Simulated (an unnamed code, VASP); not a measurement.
# Si24H8F: VASP beside the unnamed code

```
Si H F
1.0
     7.68059    7.68059    0.00000
    -7.68059    7.68059    0.00000
     0.00000    0.00000   23.42765
Si H F
48 16 2
Direct
  0.68741 0.31304 0.40945
  0.81538 0.68116 0.40977
  0.05009 0.94978 0.42800
  0.31869 0.18480 0.40967
  0.96402 0.53910 0.43954
  0.20820 0.79187 0.42675
  0.46099 0.03657 0.43912
  0.54113 0.45891 0.43895
  0.87620 0.38989 0.37757
  0.88281 0.87185 0.37569
  0.12800 0.11709 0.37574
  0.38865 0.37586 0.37771
  0.11472 0.62761 0.37767
  0.37251 0.88532 0.37767
  0.61040 0.12429 0.37729
  0.62422 0.61145 0.37777
  0.99915 0.25198 0.32372
  0.00439 0.74958 0.31273
  0.25013 0.99537 0.31277
  0.49911 0.24973 0.31245
  0.24958 0.49985 0.32479
  0.50021 0.75044 0.32478
  0.74810 0.00083 0.32366
  0.75015 0.50058 0.31254
  0.87333 0.12674 0.26453
  0.87748 0.62486 0.25715
  0.12407 0.87567 0.25554
  0.37480 0.12232 0.25717
  0.12697 0.37386 0.26425
  0.37360 0.62640 0.26503
  0.62613 0.87306 0.26422
  0.62293 0.37696 0.25662
  0.75077 0.24924 0.20262
  0.74935 0.75099 0.20258
  0.99613 0.00389 0.20253
  0.24896 0.25065 0.20258
  0.00352 0.49700 0.20271
  0.25193 0.74805 0.20224
  0.50294 0.99652 0.20272
  0.49588 0.50415 0.20266
  0.87500 0.37500 0.14551
  0.87500 0.87500 0.14551
  0.12500 0.12500 0.14551
  0.37500 0.37500 0.14551
  0.12500 0.62500 0.14551
  0.37500 0.87500 0.14551
  0.62500 0.12500 0.14551
  0.62500 0.62500 0.14551
  0.95163 0.29837 0.10671
  0.79837 0.45163 0.10671
  0.95163 0.79837 0.10671
  0.79837 0.95163 0.10671
  0.20163 0.04837 0.10671
  0.04837 0.20163 0.10671
  0.45163 0.29837 0.10671
  0.29837 0.45163 0.10671
  0.20163 0.54837 0.10671
  0.04837 0.70163 0.10671
  0.45163 0.79837 0.10671
  0.29837 0.95163 0.10671
  0.70163 0.04837 0.10671
  0.54837 0.20163 0.10671
  0.70163 0.54837 0.10671
  0.54837 0.70163 0.10671
  0.24329 0.75656 0.49243
  0.01144 0.98827 0.49280
```

Alike in both runs: task single point; functional PBEsol; k mesh 1 × 1 × 1; occupations gaussian, width 0.03 eV; no spin polarisation.

|  | VASP | unnamed code |
| --- | --- | --- |
| version | VASP 6.6.1 | unnamed code |
| potentials or method | VASP PAW PBE potentials, release 64 (Si, H, F) | scalar-relativistic, plane waves, PAW |
| plane-wave cutoff (eV) | 520 | 420 |
| valence electrons in the cell | 222 | 222 |

```tsv
	VASP	unnamed code	unnamed code less VASP
rms of the force components (eV/Å)	0.087	0.094	+0.0074
```

VASP's potentials were made for PBE, not for PBEsol. Atom by atom the forces differ by 0.034 eV/Å (rms over components).

The k mesh is coarse, so the values compare programs but aren't converged.

Time and hardware:

- unnamed code: 11 s of wall time on 1 NVIDIA H100 GPU, with 4 threads of an AMD EPYC 7R13 (Zen 3).

Each time is that of a single run on a host shared with other jobs, which can slow it. A time includes anything else that the run computed. The unnamed code was a development build.
